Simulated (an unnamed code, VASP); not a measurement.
One calculation of CdTe3, two programs

```
CELL_PARAMETERS angstrom
5.19633 0.00000 0.00000
0.00000 5.19633 0.00000
0.00000 0.00000 5.19633
ATOMIC_POSITIONS crystal
Cd 0.00000 0.00000 0.00000
Te 0.50000 0.00000 0.00000
Te 0.00000 0.50000 0.00000
Te 0.00000 0.00000 0.50000
```

Alike in both runs: task relaxation of cell and atoms; functional PBE; k mesh 4 × 4 × 4; occupations gaussian, width 0.2 eV; no spin polarisation.

|  | VASP | unnamed code |
| --- | --- | --- |
| version | VASP 6.6.1 | unnamed code |
| potentials or method | VASP PAW PBE potentials, release 64 (Cd, Te) | scalar-relativistic, plane waves, PAW |
| plane-wave cutoff (eV) | 600 | 420 |
| valence electrons in the cell | 30 | 68 |

The unnamed code gave:

```
gap on the k mesh at the Fermi level, each at its own relaxed structure (eV)  : none
relaxed volume (Å³/atom)                                                      : 45.67
relaxed length of the cell vector where the two differ most in proportion (Å) : 5.674
```

Task: What did VASP give for the same quantities?

Result: gap on the k mesh at the Fermi level, each at its own relaxed structure (eV): none; relaxed volume (Å³/atom): 46.10; relaxed length of the cell vector where the two differ most in proportion (Å): 5.692.

A gap of «none» marks a metal or a gap that the smearing closes. VASP's potentials hold 30 valence electrons a cell and the unnamed code's 68, so a difference there can come from the potentials and not from the codes.

Neither program's run includes spin-orbit coupling. Noted on VASP's run: the volume moved by over 15 %.

Time and hardware:

- unnamed code: 10 s of wall time on 1 thread of an Intel Xeon 6975P-C (Granite Rapids), started by `dft run input.yaml --threads 1 --pin off --max-ram 2560MiB --backend cpu --events-out ev --progress --plain --runs-dir out`.

Each time is that of a single run on a shared host, so it is rough. The unnamed code's time covers its whole relaxation, of 5 steps. The unnamed code was a development build. These times show the scale of the cost.
